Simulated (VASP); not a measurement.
Set up this calculation in VASP 6.6.1, as the native input.

```yaml
Task: single point
Functional: r2SCAN
Potentials_or_basis: VASP PAW PBE potentials, release 64 (Co, O)
Cutoff: 520 eV
k_mesh: 14 × 14 × 14
Occupations: gaussian, width 0.02 eV
Spin: no spin polarisation
Dipole_correction: no
Further_INCAR_settings: ALGO = Normal; EDIFF = 1e-06; NBANDS = 14
```

The system is CoO.

```
Co O
1.0
     0.00000    2.15983    2.15983
     2.15983    0.00000    2.15983
     2.15983    2.15983    0.00000
Co O
1 1
Direct
  0.00000 0.00000 0.00000
  0.25000 0.25000 0.25000
```

These files were run (other wordings do the same):

POSCAR

```
CoO
1.0
    0.0000000000      2.1598293986      2.1598293986
    2.1598293986      0.0000000000      2.1598293986
    2.1598293986      2.1598293986      0.0000000000
Co O
1 1
Direct
    0.0000000000      0.0000000000      0.0000000000
    0.2500000000      0.2500000000      0.2500000000
```

INCAR.step1

```
PREC = Accurate
ENCUT = 520
ISMEAR = 0
SIGMA = 0.02
LREAL = F
LASPH = T
NELM = 100
NBANDS = 14
GGA = PE
ALGO = Normal
EDIFF = 1E-4
LWAVE = T
LCHARG = F
```

INCAR.step2

```
PREC = Accurate
ENCUT = 520
EDIFF = 1E-6
ISMEAR = 0
SIGMA = 0.02
LREAL = F
LASPH = T
NELM = 100
ALGO = Normal
ISIF = 2
LWAVE = F
LCHARG = F
METAGGA = R2SCAN
LMIXTAU = T
NBANDS = 14
ISTART = 1
```

KPOINTS

```
regular mesh
0
Gamma
  14 14 14
```

Potentials or basis: VASP PAW PBE potentials, release 64 (Co, O).

Launch:

```sh
$ cat potpaw_PBE.64/Co/POTCAR potpaw_PBE.64/O/POTCAR > POTCAR
$ cp INCAR.step1 INCAR
$ mpirun -np 1 vasp_std > vasp.out
$ cp INCAR.step2 INCAR
$ mpirun -np 1 vasp_std > vasp.out
```

Results of the run:

```
Pressure               : 0.6 GPa
Band gap on the k mesh : zero (an odd number of electrons rules out a gap without spin polarisation)
```

Caveat: the PAW data sets were made with another functional, which shifts forces and pressure a little; an odd number of electrons without spin polarisation forces a metal; a magnetic or distorted state may lie lower; the run has no spin polarisation; semilocal functionals often make such compounds metallic where correlation or magnetic order opens a gap, which also shifts bond lengths.

Wall time 2 min on 1 thread of Intel Xeon 8259CL, on a shared host, peak memory 0.17 GiB.
